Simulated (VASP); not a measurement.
# PbS (Fm-3m) in VASP: single point with PBE

Aim: the single point of PbS with PBE.

Program: VASP 6.6.1. These are calculated values, not measurements. Logs are shortened: lines on timing, memory, paths and dates and some standing lists are left out, and cuts for length are marked.

**1. The cell of the first run**

Symmetry: Fm-3m, No. 225, cubic system. The conventional cell has a = 6.009 Å, b = 6.009 Å, c = 6.009 Å, α = 90.00°, β = 90.00°, γ = 90.00°. Within 4.0 Å of Pb (site symmetry m-3m) lie 6 S at 3.00 Å. Within 4.0 Å of S (site symmetry m-3m) lie 6 Pb at 3.00 Å.

**2. Single point, PBE**

File INCAR:

```
SYSTEM = PbS
  ALGO = Normal
  EDIFF = 1E-6
  ENCUT = 500
  GGA = PE
  GGA_COMPAT = .FALSE.
  ISIF = 2
  ISMEAR = 0
  LASPH = .TRUE.
  LCHARG = .TRUE.
  LELF = .TRUE.
  LREAL = .FALSE.
  LVHAR = .TRUE.
  LWAVE = .FALSE.
  NBANDS = 17
  NELM = 120
  PREC = Accurate
  SIGMA = 0.01
```

File KPOINTS:

```
k-points
0
G
  10 10 10
  0 0 0
```

File POSCAR:

```
PbS
1.0
    0.0000000000      3.0044770226      3.0044770226
    3.0044770226      0.0000000000      3.0044770226
    3.0044770226      3.0044770226      0.0000000000
Pb S
1 1
Direct
    0.0000000000      0.0000000000      0.0000000000
    0.5000000000      0.5000000000      0.5000000000
```

Potentials or basis: VASP PAW PBE potentials, release 64 (Pb_d, S).

Run with:

```
$ cat potpaw_PBE.64/Pb_d/POTCAR potpaw_PBE.64/S/POTCAR > POTCAR
$ mpirun -np 1 vasp_std > vasp.out
```

OUTCAR:

```text
SYSTEM = PbS
   EDIFF = 1E-6
   ENCUT = 500
   GGA = PE
   ISIF = 2
   ISMEAR = 0
   LASPH = .TRUE.
   LREAL = .FALSE.
   NELM = 120
   PREC = Accurate

 ion  position               nearest neighbor table
   1  0.000  0.000  0.000-   2 3.00   2 3.00   2 3.00   2 3.00   2 3.00   2 3.00
   2  0.500  0.500  0.500-   1 3.00   1 3.00   1 3.00   1 3.00   1 3.00   1 3.00

  LATTYP: Found a face centered cubic cell.
 ALAT       =     6.0089540452

  Lattice vectors:

 A1 = (   0.0000000000,   3.0044770226,   3.0044770226)
 A2 = (   3.0044770226,   0.0000000000,   3.0044770226)
 A3 = (   3.0044770226,   3.0044770226,   0.0000000000)

Analysis of symmetry for initial positions (statically):
=====================================================================
 Subroutine PRICEL returns:
 Original cell was already a primitive cell.

 Routine SETGRP: Setting up the symmetry group for a
 face centered cubic supercell.

 Subroutine GETGRP returns: Found 48 space group operations
 (whereof 48 operations were pure point group operations)
 out of a pool of 48 trial point group operations.

The static configuration has the point symmetry O_h .

Analysis of symmetry for dynamics (positions and initial velocities):
=====================================================================
 Subroutine PRICEL returns:
 Original cell was already a primitive cell.

 Routine SETGRP: Setting up the symmetry group for a
 face centered cubic supercell.

 Subroutine GETGRP returns: Found 48 space group operations
 (whereof 48 operations were pure point group operations)
 out of a pool of 48 trial point group operations.

The dynamic configuration has the point symmetry O_h .

 Subroutine INISYM returns: Found 48 space group operations
 (whereof 48 operations are pure point group operations),
 and found     1 'primitive' translations

----------------------------------------------------------------------------------------

                                     Primitive cell

  volume of cell :      54.2421

  direct lattice vectors                    reciprocal lattice vectors
     0.000000000  3.004477023  3.004477023    -0.166418314  0.166418314  0.166418314
     3.004477023  0.000000000  3.004477023     0.166418314 -0.166418314  0.166418314
     3.004477023  3.004477023  0.000000000     0.166418314  0.166418314 -0.166418314

  length of vectors
     4.248972153  4.248972153  4.248972153     0.288244975  0.288244975  0.288244975

  position of ions in fractional coordinates (direct lattice)
     0.000000000  0.000000000  0.000000000
     0.500000000  0.500000000  0.500000000

  ion indices of the primitive-cell ions
   primitive index   ion index
                 1           1
                 2           2

----------------------------------------------------------------------------------------

 KPOINTS: k-points

Automatic generation of k-mesh.
 Grid dimensions read from file:
 generate k-points for:   10   10   10

 Generating k-lattice:

  Cartesian coordinates                     Fractional coordinates (reciprocal lattice)
    -0.016641831  0.016641831  0.016641831     0.100000000  0.000000000  0.000000000
     0.016641831 -0.016641831  0.016641831     0.000000000  0.100000000  0.000000000
     0.016641831  0.016641831 -0.016641831     0.000000000  0.000000000  0.100000000

  Length of vectors
     0.028824497  0.028824497  0.028824497

  Shift w.r.t. Gamma in fractional coordinates (k-lattice)
     0.000000000  0.000000000  0.000000000

 Subroutine IBZKPT returns following result:
 ===========================================

 Found     47 irreducible k-points:

 Following reciprocal coordinates:
            Coordinates               Weight
  0.000000  0.000000  0.000000      1.000000
  0.100000  0.000000  0.000000      8.000000
  0.200000  0.000000  0.000000      8.000000
  0.300000  0.000000  0.000000      8.000000
  0.400000  0.000000  0.000000      8.000000
  0.500000  0.000000  0.000000      4.000000
[... 16 lines left out ...]
  0.300000  0.300000  0.000000      6.000000
  0.400000  0.300000  0.000000     24.000000
 [... further k-points ...]
   k-points           NKPTS =     47   k-points in BZ     NKDIM =     47   number of bands    NBANDS=     17
   number of dos      NEDOS =    301   number of ions     NIONS =      2
   total plane-waves  NPLWV =  32768
   dimension x,y,z NGX =    32 NGY =   32 NGZ =   32
   dimension x,y,z NGXF=    64 NGYF=   64 NGZF=   64
   ions per type =               1   1
   NGX,Y,Z   is equivalent  to a cutoff of  12.52, 12.52, 12.52 a.u.
   NGXF,Y,Z  is equivalent  to a cutoff of  25.04, 25.04, 25.04 a.u.
 SYSTEM =  PbS
   PREC   = accura    normal or accurate (medium, high low for compatibility)
   ISTART =      0    job   : 0-new  1-cont  2-samecut
   ICHARG =      2    charge: 1-file 2-atom 10-const
   ISPIN  =      1    spin polarized calculation?
   LNONCOLLINEAR =      F non collinear calculations
   LSORBIT =      F    spin-orbit coupling
   LASPH  =      T    aspherical Exc in radial PAW
   ENCUT  =  500.0 eV  36.75 Ry    6.06 a.u.   7.75  7.75  7.75*2*pi/ulx,y,z
   NELM   =    120;   NELMIN=  2; NELMDL= -5     # of ELM steps
   EDIFF  = 0.1E-05   stopping-criterion for ELM
   LREAL  =      F    real-space projection
   EDIFFG = 0.1E-04   stopping-criterion for IOM
   NSW    =      0    number of steps for IOM
   IBRION =     -1    ionic relax: 0-MD 1-quasi-New 2-CG
   NFREE  =      0    steps in history (QN), initial steepest desc. (CG)
   ISIF   =      2    stress and relaxation
   ISYM   =      2    0-nonsym 1-usesym 2-fastsym
   POTIM  = 0.5000    time-step for ionic-motion
   TEBEG  =    0.0;   TEEND  =   0.0 temperature during run
   PSTRESS=    0.0 pullay stress
   NELECT =      20.0000    total number of electrons
   NUPDOWN=      -1.0000    fix difference up-down
   EMIN   =  10.00;   EMAX   =-10.00  energy-range for DOS
   EFERMI =   0.00;   METHOD = LEGACY
   ISMEAR =     0;   SIGMA  =   0.01  broadening in eV -4-tet -1-fermi 0-gaus
   EFERMI_NEDOS =   21; number of points for ismear=-14 and -15
   IALGO  =     38    algorithm
   IMIX   =      4    mixing-type and parameters
     AMIX     =   0.40;   BMIX     =  1.00
     AMIX_MAG =   1.60;   BMIX_MAG =  1.00
  volume/ion in A,a.u.               =      27.12       183.02
  Fermi-wavevector in a.u.,A,eV,Ry     =   1.173922  2.218391 18.750095  1.378093
  Thomas-Fermi vector in A             =   2.310327
   LORBIT       =      0    0 simple, 1 ext, 2 COOP (PROOUT), +10 PAW based schemes
   GGA     = PE    functional components
   LHFCALC =     F    Hartree Fock is set to
   AEXX    =    0.0000 exact exchange contribution
   IVDW    =     0    specifies the selected vdW correction
   LEPSILON=     F    determine dielectric tensor
   LRPA    =     F    only Hartree local field effects (RPA)
 non-spin polarized calculation
 Gauss-broadening in eV      SIGMA  =   0.01
  energy-cutoff  :      500.00
  volume of cell :       54.24
 maximum number of plane-waves:      1411
   NGX = 15   NGY = 15   NGZ = 15

 number of electron      20.0000003 magnetization

 Free energy of the ion-electron system (eV)
  ---------------------------------------------------
  ext. energy  EPLUGINS =         0.00000000
  ---------------------------------------------------
  free energy    TOTEN  =        -8.76945084 eV

  energy without entropy =       -8.76945084  energy(sigma->0) =       -8.76945084

 E-fermi :   5.3246     XC(G=0):  -9.5003

 val. band max:        5.2812147204   @ k =   0.5000   0.0000   0.0000
 cond. band min:       5.7802041357   @ k =   0.5000   0.0000   0.0000
 fundamental gap:      0.4989894153
 Fermi energy:         5.3245633796

 k-point     1 :       0.0000    0.0000    0.0000
  band No.  band energies     occupation
      1     -11.4467      2.00000
      2     -11.4467      2.00000
      3     -11.4467      2.00000
      4     -11.4294      2.00000
      5     -11.4294      2.00000
      6      -7.9337      2.00000
[... 9 lines left out ...]
     16      12.1476      0.00000
     17      14.0873      0.00000

 k-point     2 :       0.1000    0.0000    0.0000
  band No.  band energies     occupation
      1     -11.4463      2.00000
      2     -11.4446      2.00000
      3     -11.4446      2.00000
      4     -11.4302      2.00000
      5     -11.4302      2.00000
      6      -7.8532      2.00000
[... 9 lines left out ...]
     16      12.3862      0.00000
     17      14.8630      0.00000

 k-point     3 :       0.2000    0.0000    0.0000
  band No.  band energies     occupation
      1     -11.4451      2.00000
      2     -11.4445      2.00000
      3     -11.4445      2.00000
      4     -11.4269      2.00000
      5     -11.4269      2.00000
      6      -7.6232      2.00000
[... 9 lines left out ...]
     16      12.9512      0.00000
     17      16.2954      0.00000

 k-point     4 :       0.3000    0.0000    0.0000
  band No.  band energies     occupation
      1     -11.4505      2.00000
      2     -11.4505      2.00000
      3     -11.4440      2.00000
      4     -11.4166      2.00000
      5     -11.4166      2.00000
      6      -7.2861      2.00000
[... 9 lines left out ...]
     16      13.7858      0.00000
     17      17.4678      0.00000
[... 343 lines left out ...]
      1     -11.4553      2.00000
      2     -11.4437      2.00000
      3     -11.4407      2.00000
      4     -11.4275      2.00000
      5     -11.4157      2.00000
      6      -7.1666      2.00000
[... 9 lines left out ...]
     16      15.1475      0.00000
     17      15.5724      0.00000

 k-point    23 :       0.3000    0.3000    0.0000
  band No.  band energies     occupation
      1     -11.4978      2.00000
      2     -11.4608      2.00000
      3     -11.4148      2.00000
      4     -11.4130      2.00000
      5     -11.4130      2.00000
      6      -7.0522      2.00000
[... 9 lines left out ...]
     16      15.7459      0.00000
     17      16.1621      0.00000

 k-point    24 :       0.4000    0.3000    0.0000
  band No.  band energies     occupation
      1     -11.5145      2.00000
      2     -11.4607      2.00000
      3     -11.4178      2.00000
      4     -11.4075      2.00000
      5     -11.4028      2.00000
      6      -6.7894      2.00000
[... 9 lines left out ...]
     16      16.2429      0.00000
     17      16.9122      0.00000

 [... further k-points ...]
[... 5 lines left out ...]
  --------------------------------------------------------------------------------------
  -------------------------------------------------------------------------------------
  Total       -0.0231182     -0.0231182     -0.0231182      0.0000000      0.0000000     -0.0000000
  in kB       -0.6828549     -0.6828549     -0.6828549      0.0000000      0.0000000     -0.0000000
  external PRESSURE =      -0.6828549 kB  Pullay stress =       0.0000000 kB

 VOLUME and BASIS-vectors are now :
 -----------------------------------------------------------------------------
  energy-cutoff  :      500.00
  volume of cell :       54.24
      direct lattice vectors                 reciprocal lattice vectors
     0.000000000  3.004477023  3.004477023    -0.166418314  0.166418314  0.166418314
     3.004477023  0.000000000  3.004477023     0.166418314 -0.166418314  0.166418314
     3.004477023  3.004477023  0.000000000     0.166418314  0.166418314 -0.166418314

 POSITION                                       TOTAL-FORCE (eV/Angst)
 -----------------------------------------------------------------------------------
      0.00000      0.00000      0.00000        -0.000000     -0.000000     -0.000000
      3.00448      3.00448      3.00448         0.000000      0.000000      0.000000
 -----------------------------------------------------------------------------------
    total drift:                                0.000000     -0.000000     -0.000000

  FREE ENERGIE OF THE ION-ELECTRON SYSTEM (eV)
  ---------------------------------------------------
  free  energy   TOTEN  =        -8.7694508396 eV

  energy  without entropy=       -8.7694508396  energy(sigma->0) =       -8.76945084
```

Wall time 30 s (1 thread of Intel Xeon 8481C, shared host); peak memory 0.19 GiB.

Results:

| Quantity | Value |
| --- | --- |
| Free energy | -8.7695 eV |
| Pressure | -0.1 GPa |
| Band gap on the k mesh | 0.50 eV |

Caveat: spin-orbit coupling is left out, which moves the levels of the heavy elements. A k mesh can miss the band edges.
